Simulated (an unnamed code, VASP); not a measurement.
Mo: VASP beside the unnamed code

```
CELL_PARAMETERS angstrom
-1.56500 1.56500 1.56500
1.56500 -1.56500 1.56500
1.56500 1.56500 -1.56500
ATOMIC_POSITIONS crystal
Mo 0.00000 0.00000 0.00000
```

Alike in both runs: task single point; functional PBE; k mesh 8 × 8 × 8; occupations gaussian, width 0.1 eV; no spin polarisation.

```csv
,VASP,unnamed code
version,VASP 6.6.1,unnamed code
potentials or method,"VASP PAW PBE potentials, release 64 (Mo_sv)","scalar-relativistic, plane waves, PAW"
plane-wave cutoff (eV),500,420
valence electrons in the cell,14,14
```

|  | VASP | unnamed code | unnamed code less VASP |
| --- | --- | --- | --- |
| gap on the k mesh at the Fermi level (eV) | none | none | - |
| pressure (GPa) | 9.2 | 8.7 | -0.58 |

A gap of «none» marks a metal or a gap that the smearing closes. With one functional, cell and mesh, what is left measures potentials, basis and numerics.

How long it took:

|  | VASP | unnamed code |
| --- | --- | --- |
| wall time | not given | 0.29 s |
| run on | 1 core | 6 threads |
| processor | Intel Xeon 8259CL | Intel Xeon Platinum 8259CL (Skylake/Cascade Lake) |
| launch command | `mpirun -np 1 vasp_std > vasp.out` | `dft run input.yaml --threads 6 --pin off --max-ram 18432MiB --backend cpu --events-out ev --progress --plain --runs-dir out` |

Each time is that of a single run on a host shared with other jobs, which can slow it. A run may also have computed things that aren't shown. The unnamed code was a development build. These times show the scale of the cost.
